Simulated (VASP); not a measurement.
Crystal: C.

```xyz
4
Lattice="2.4700 0.0000 0.0000 -1.2350 2.1391 0.0000 0.0000 0.0000 6.7900" Properties=species:S:1:pos:R:3 pbc="T T T"
C     0.0000    0.0000    0.0000
C     0.0000    0.0000    3.3950
C     0.0000    1.4261    0.0340
C     1.2350    0.7130    3.4289
```

* Program: VASP 6.6.1
* Task: relaxation of cell and atoms
* Functional: LDA
* Potentials or basis: VASP PAW LDA potentials, release 64 (C)
* Cutoff: 600 eV
* k mesh: 10 × 10 × 3
* Occupations: gaussian, width 0.1 eV
* Spin: no spin polarisation

At the start: pressure -8.2 GPa; volume 8.97 Å³/atom.

Problem. How do energy, volume and symmetry change on relaxing?

Solution. Over 6 steps the energy falls by 11.7 meV/atom and the volume is 8.78 Å³/atom (-2.1 %); space group P6_3/mmc (No. 194, to 0.1 Å) before and after.

Step by step:
```csv
step,energy change (eV),largest force (eV/Å),pressure (GPa),volume (Å³)
1,0.0000,0.5946,-8.24,35.88
2,0.1147,0.3984,21.15,33.52
3,-0.0424,0.2503,0.86,35.06
4,-0.0424,0.2432,1.06,35.04
5,-0.0448,0.1712,-1.21,35.16
6,-0.0467,0.0051,-0.30,35.11
```

Final structure:
```
C
1.0
     2.44615    0.00000    0.00000
    -1.22308    2.11843    0.00000
     0.00000    0.00000    6.77598
C
4
Cartesian
  1.2231 2.1184 0.0171
  0.0000 0.0000 3.4051
  0.0000 1.4123 0.0168
  1.2231 0.7061 3.4048
```

Run time: the LDA cell relaxation behind this (4 atoms in its input) took 42 s of wall time on one MPI rank of Intel Xeon 8481C. Launch command: `mpirun -np 1 vasp_std > vasp.out`. The host was shared, so the time is rough.
